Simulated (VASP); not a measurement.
The system is PbSe.

```
Pb Se
1.0
     0.00000    3.15945    3.15945
     3.15945    0.00000    3.15945
     3.15945    3.15945    0.00000
Pb Se
1 1
Direct
  0.00000 0.00000 0.00000
  0.50000 0.50000 0.50000
```

```yaml
Program: VASP 6.6.1
Task: relaxation of cell and atoms
Functional: PBE
Potentials_or_basis: VASP PAW PBE potentials, release 64 (Pb_d, Se)
Cutoff: 360 eV
k_mesh: 5 × 5 × 5
Occupations: gaussian, width 0.03 eV
Spin: non-collinear spin, zero start, spin-orbit coupling
Starting_moments: "[[0.0, 0.0, 0.0], [0.0, 0.0, 0.0]] μB"
```

At the start: pressure -2.4 GPa; volume 31.54 Å³/atom.

**Question.** How do energy, volume and symmetry change on relaxing?

**Answer.** Over 5 steps the energy falls by 11.7 meV/atom and the volume is 29.69 Å³/atom (-5.9 %); space group Fm-3m (No. 225, to 0.1 Å) before and after; moment 0.00 μB per cell.

The path:
| step | energy change (eV) | largest force (eV/Å) | pressure (GPa) | volume (Å³) |
| --- | --- | --- | --- | --- |
| 1 | 0.0000 | 0.0000 | -2.43 | 63.08 |
| 2 | -0.0271 | 0.0000 | 0.58 | 58.82 |
| 3 | -0.0284 | 0.0000 | 0.00 | 59.52 |
| 4 | -0.0234 | 0.0000 | -0.08 | 59.52 |
| 5 | -0.0234 | 0.0000 | 0.02 | 59.38 |

Final structure:
```
Pb Se
1.0
     0.00000    3.09654    3.09654
     3.09654    0.00000    3.09654
     3.09654    3.09654    0.00000
Pb Se
1 1
Cartesian
  0.0000 0.0000 0.0000
  3.0965 3.0965 3.0965
```

Where two steps share one volume, the run began anew on that cell with a basis built for it.

Time and hardware: the PBE cell relaxation with spin-orbit coupling behind this (2 atoms in its input) took 78 s (wall time) on one MPI rank of Intel Xeon 6975P-C (Granite Rapids). Launch command: `mpirun -np 1 vasp_ncl > vasp.out`. The host was shared with other jobs, which can slow a run.
